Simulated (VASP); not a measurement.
# ReS2 in VASP: single point with LDA

Aim: the single point of ReS2 with LDA.

Everything below comes from runs of VASP 6.6.1. Logs are shortened: lines on timing, memory, paths and dates and some standing lists are left out, and cuts for length are marked.

### Step 1. The cell of the first run

The cell holds a sheet with vacuum, 24 atoms: a = 6.294 Å, b = 6.398 Å, c = 23.000 Å, α = 90.00°, β = 90.00°, γ = 61.24°.

### Step 2. Single point, LDA

File INCAR:

```
PREC     = Accurate       # precision mode
ENCUT    = 410            # plane-wave cutoff, eV
EDIFF    = 1E-6           # SCF threshold, eV
ISMEAR   = 0              # smearing method
SIGMA    = 0.01           # smearing width, eV
LREAL    = Auto         
LASPH    = T              # aspherical terms in the spheres
NELM     = 120            # most SCF steps
ALGO     = Normal         # electronic algorithm
ISIF     = 2              # what is computed and relaxed
LWAVE    = F              # write WAVECAR
LCHARG   = F              # write CHGCAR
GGA      = CA             # functional
NBANDS   = 126            # bands
GGA_COMPAT= F            
NELMDL   = -8
```

File KPOINTS:

```
regular mesh
0
Gamma
  4 4 1
```

File POSCAR:

```
ReS2
1.0
    6.2935644895     -0.0070037520      0.0000000000
    3.0843858847      5.6060073116      0.0000000000
    0.0000000000      0.0000000000     23.0000000000
Re S
8 16
Direct
    0.1325468058      0.1857102495      0.3655570038
    0.2553899759      0.5603074154      0.3703379172
    0.7060514580      0.1583824771      0.3672382123
    0.6818775188      0.5873566105      0.3685767842
    0.9447110364      0.5714867965      0.6296620789
    1.0675541884      0.9460840320      0.6344429896
    1.5182234074      0.5444377055      0.6314232258
    1.4940495038      0.9734118000      0.6327617847
    0.8778976501      0.7768355018      0.3169534450
    0.3389202971      0.8085715809      0.3097477055
    0.0490833284      0.9374037363      0.4261839457
    0.0099926920      0.4779634983      0.4356323509
    0.5100356850      0.9690022918      0.4188456019
    0.8385478391      0.3149909072      0.2925151378
    0.5499847898      0.4297699698      0.4433540348
    0.3780221890      0.2679511787      0.3002196191
    1.6900652234      1.1627922819      0.5811544174
    1.1510175470      1.1943908571      0.5738160773
    0.8611805092      1.3232230690      0.6902523427
    0.8220787673      0.8638435537      0.6997803238
    1.3222032461      1.3549590049      0.6830465827
    1.6501162727      0.7020246548      0.5566459468
    1.3615531379      0.8168038584      0.7074848532
    1.1901083130      0.6538311998      0.5643676185
```

Potentials or basis: VASP PAW LDA potentials, release 64 (Re_sv_GW, S).

Run with:

```console
cat potpaw_LDA.64/Re_sv_GW/POTCAR potpaw_LDA.64/S/POTCAR > POTCAR
mpirun -np 1 vasp_std > vasp.out
```

OUTCAR:

```text
PREC = Accurate
   ENCUT = 410
   EDIFF = 1E-6
   ISMEAR = 0
   LREAL = Auto
   LASPH = T
   NELM = 120
   ISIF = 2
   GGA = CA
   NELMDL = -8

 ion  position               nearest neighbor table
   1  0.133  0.186  0.366-  12 2.30  14 2.34  11 2.36  16 2.39  13 2.43  10 2.48   4 2.76   3 2.77
                             2 2.85
   2  0.255  0.560  0.370-  16 2.30  15 2.34  10 2.35  12 2.39   9 2.43  11 2.48   3 2.77   4 2.77
                             1 2.85
   3  0.706  0.158  0.367-  15 2.32  14 2.34  11 2.36  16 2.40  13 2.42   9 2.43   4 2.68   2 2.77
                             1 2.77
   4  0.682  0.587  0.369-  14 2.33  15 2.34  10 2.36  12 2.40   9 2.42  13 2.43   3 2.68   1 2.76
                             2 2.77
   5  0.945  0.571  0.630-  20 2.30  22 2.34  19 2.35  24 2.39  21 2.43  18 2.48   8 2.77   7 2.77
                             6 2.85
   6  0.068  0.946  0.634-  24 2.30  23 2.34  18 2.36  20 2.39  17 2.43  19 2.48   7 2.76   8 2.77
                             5 2.85
   7  0.518  0.544  0.631-  23 2.33  22 2.34  19 2.36  24 2.40  21 2.42  17 2.43   8 2.68   6 2.76
                             5 2.77
   8  0.494  0.973  0.633-  22 2.32  23 2.34  18 2.36  20 2.40  17 2.42  21 2.43   7 2.68   5 2.77
                             6 2.77
   9  0.878  0.777  0.317-   4 2.42   2 2.43   3 2.43
  10  0.339  0.809  0.310-   2 2.35   4 2.36   1 2.48
  11  0.049  0.937  0.426-   1 2.36   3 2.36   2 2.48
  12  0.010  0.478  0.436-   1 2.30   2 2.39   4 2.40
  13  0.510  0.969  0.419-   3 2.42   1 2.43   4 2.43
  14  0.839  0.315  0.293-   4 2.33   3 2.34   1 2.34
[... 8 lines left out ...]
  23  0.362  0.817  0.707-   7 2.33   8 2.34   6 2.34
  24  0.190  0.654  0.564-   6 2.30   5 2.39   7 2.40

  LATTYP: Found a simple monoclinic cell.
 ALAT       =     6.2935683865
 B/A-ratio  =     3.6545245221
 C/A-ratio  =     1.0166722370
 COS(beta)  =    -0.4810732475

  Lattice vectors:

 A1 = (   6.2935644895,  -0.0070037520,   0.0000000000)
 A2 = (   0.0000000000,   0.0000000000,  23.0000000000)
 A3 = (  -3.0843858847,  -5.6060073116,   0.0000000000)

Analysis of symmetry for initial positions (statically):
=====================================================================
 Subroutine PRICEL returns:
 Original cell was already a primitive cell.

 Routine SETGRP: Setting up the symmetry group for a
 simple monoclinic supercell.

 Subroutine GETGRP returns: Found  2 space group operations
 (whereof  1 operations were pure point group operations)
 out of a pool of  4 trial point group operations.

The static configuration has the point symmetry C_1 .
 The point group associated with its full space group is S_2 .

[... 149 lines left out ...]
   ISYM   =      2    0-nonsym 1-usesym 2-fastsym
   POTIM  = 0.5000    time-step for ionic-motion
   TEBEG  =    0.0;   TEEND  =   0.0 temperature during run
   PSTRESS=    0.0 pullay stress
   NELECT =     216.0000    total number of electrons
   NUPDOWN=      -1.0000    fix difference up-down
   EMIN   =  10.00;   EMAX   =-10.00  energy-range for DOS
   EFERMI =   0.00;   METHOD = LEGACY
   ISMEAR =     0;   SIGMA  =   0.01  broadening in eV -4-tet -1-fermi 0-gaus
   EFERMI_NEDOS =   21; number of points for ismear=-14 and -15
   IALGO  =     38    algorithm
   IMIX   =      4    mixing-type and parameters
     AMIX     =   0.40;   BMIX     =  1.00
     AMIX_MAG =   1.60;   BMIX_MAG =  1.00
  volume/ion in A,a.u.               =      33.83       228.31
  Fermi-wavevector in a.u.,A,eV,Ry     =   1.052878  1.989651 15.082769  1.108552
  Thomas-Fermi vector in A             =   2.187978
   LORBIT       =      0    0 simple, 1 ext, 2 COOP (PROOUT), +10 PAW based schemes
   GGA     = CA    functional components
   LHFCALC =     F    Hartree Fock is set to
   AEXX    =    0.0000 exact exchange contribution
   IVDW    =     0    specifies the selected vdW correction
   LEPSILON=     F    determine dielectric tensor
   LRPA    =     F    only Hartree local field effects (RPA)
 non-spin polarized calculation
 Gauss-broadening in eV      SIGMA  =   0.01
  energy-cutoff  :      410.00
  volume of cell :      811.98
 maximum number of plane-waves:     15351
 NGX is ok and might be reduce to    42

 number of electron     215.9999998 magnetization

 Free energy of the ion-electron system (eV)
  ---------------------------------------------------
  ext. energy  EPLUGINS =         0.00000000
  ---------------------------------------------------
  free energy    TOTEN  =      -213.34738127 eV

  energy without entropy =     -213.34738127  energy(sigma->0) =     -213.34738127

 E-fermi :   0.9078     XC(G=0):  -6.3115

 val. band max:        0.7911599092   @ k =   0.0000   0.0000   0.0000
 cond. band min:       2.1787149050   @ k =   0.0000   0.0000   0.0000
 fundamental gap:      1.3875549958
 Fermi energy:         0.9077534292

 k-point     1 :       0.0000    0.0000    0.0000
  band No.  band energies     occupation
      1     -78.8604      2.00000
      2     -78.8604      2.00000
      3     -78.8222      2.00000
      4     -78.8222      2.00000
      5     -78.8190      2.00000
      6     -78.8189      2.00000
[... 1219 lines left out ...]
    119       3.2936      0.00000
    120       3.3917      0.00000
 [bands above 120 left out]

------------------------ aborting loop because EDIFF is reached ----------------------------------------

  FORCE on cell =-STRESS in cart. coord.  units (eV):
  Direction    XX          YY          ZZ          XY          YZ          ZX
  --------------------------------------------------------------------------------------
  -------------------------------------------------------------------------------------
  Total       -0.1660790     -0.1416876     -0.5851727     -0.0106623     -0.0071105     -0.0013878
  in kB       -0.3277037     -0.2795750     -1.1546506     -0.0210386     -0.0140303     -0.0027384
  external PRESSURE =      -0.5873098 kB  Pullay stress =       0.0000000 kB

 VOLUME and BASIS-vectors are now :
 -----------------------------------------------------------------------------
  energy-cutoff  :      410.00
  volume of cell :      811.98
      direct lattice vectors                 reciprocal lattice vectors
     6.293564489 -0.007003752  0.000000000     0.158795242 -0.087368028  0.000000000
     3.084385885  5.606007312  0.000000000     0.000198388  0.178270923  0.000000000
     0.000000000  0.000000000 23.000000000     0.000000000  0.000000000  0.043478261

 POSITION                                       TOTAL-FORCE (eV/Angst)
 -----------------------------------------------------------------------------------
      1.40699      1.04016      8.40781         0.018798     -0.014912     -0.000530
      3.33552      3.13930      8.51777        -0.018397      0.014269     -0.001886
      4.93209      0.88295      8.44648        -0.017027     -0.036901      0.000378
      6.10307      3.28795      8.47727         0.017004      0.035894      0.000048
      7.70829      3.19714     14.48223         0.018397     -0.014269      0.001886
      3.34324      5.30328     14.59219        -0.018798      0.014912      0.000530
[... 16 lines left out ...]
      4.79480      4.57648     16.27215        -0.000183     -0.000126      0.019062
      3.21313      3.66405     12.98046        -0.000893     -0.000528     -0.021410
 -----------------------------------------------------------------------------------
    total drift:                               -0.000347     -0.007171      0.000024

  FREE ENERGIE OF THE ION-ELECTRON SYSTEM (eV)
  ---------------------------------------------------
  free  energy   TOTEN  =      -213.3473812709 eV

  energy  without entropy=     -213.3473812709  energy(sigma->0) =     -213.34738127
```

OSZICAR:

```text
N       E                     dE             d eps       ncg     rms          rms(c)
DAV:   1     0.234378548705E+04    0.23438E+04   -0.10234E+05  3048   0.125E+03
DAV:   2     0.133315944347E+02   -0.23305E+04   -0.22940E+04  3342   0.382E+02
DAV:   3    -0.226599139299E+03   -0.23993E+03   -0.23783E+03  2888   0.129E+02
[... 23 lines left out ...]
DAV:  27    -0.213347357370E+03   -0.40432E-04   -0.10447E-06  1808   0.227E-03    0.671E-03
DAV:  28    -0.213347370677E+03   -0.13306E-04   -0.29184E-07  1600   0.110E-03    0.724E-03
DAV:  29    -0.213347376216E+03   -0.55397E-05   -0.14107E-07  1472   0.716E-04    0.527E-03
DAV:  30    -0.213347380910E+03   -0.46936E-05   -0.21583E-07  1640   0.606E-04    0.292E-03
DAV:  31    -0.213347381271E+03   -0.36097E-06   -0.51395E-08  1434   0.412E-04
   1 F= -.21334738E+03 E0= -.21334738E+03  d E =-.322924E-62
```

stdout:

```text
POSCAR found type information on POSCAR ReS
 POSCAR found :  2 types and      24 ions
 scaLAPACK will be used
 LDA part: xc-table for (Slater(with rela. corr.)+CA(PZ))
 , standard interpolation
 POSCAR, INCAR and KPOINTS ok, starting setup
 FFT: planning ... GRIDC
 FFT: planning ... GRID_SOFT
 FFT: planning ... GRID
 WAVECAR not read
 entering main loop
```

It took 38 min on 1 thread of Intel Xeon Platinum 8559C (Emerald Rapids), shared host; peak memory 0.69 GiB.

Results:

```yaml
Free_energy: -213.3474 eV
Largest_force: 0.041 eV/Å
Band_gap_on_the_k_mesh: 1.39 eV
```

Forces in eV/Å, atoms in the order of the input:
```
Re   0.019 -0.015 -0.001
Re  -0.018  0.014 -0.002
Re  -0.017 -0.037  0.000
Re   0.017  0.036  0.000
Re   0.018 -0.014  0.002
Re  -0.019  0.015  0.001
Re  -0.017 -0.036  0.000
Re   0.017  0.037  0.000
S    0.001  0.003 -0.022
S    0.000  0.001 -0.019
S    0.000 -0.001  0.020
S    0.001  0.001  0.021
S    0.000 -0.003  0.022
S    0.000  0.000 -0.019
S   -0.001  0.001  0.019
S   -0.001 -0.001 -0.021
S    0.000  0.003 -0.022
S    0.000  0.001 -0.020
S    0.000 -0.001  0.019
S    0.001  0.001  0.021
S   -0.001 -0.003  0.022
S    0.001 -0.001 -0.019
S    0.000  0.000  0.019
S   -0.001 -0.001 -0.021
```

Caveat: spin-orbit coupling is left out, which moves the levels of the heavy elements.
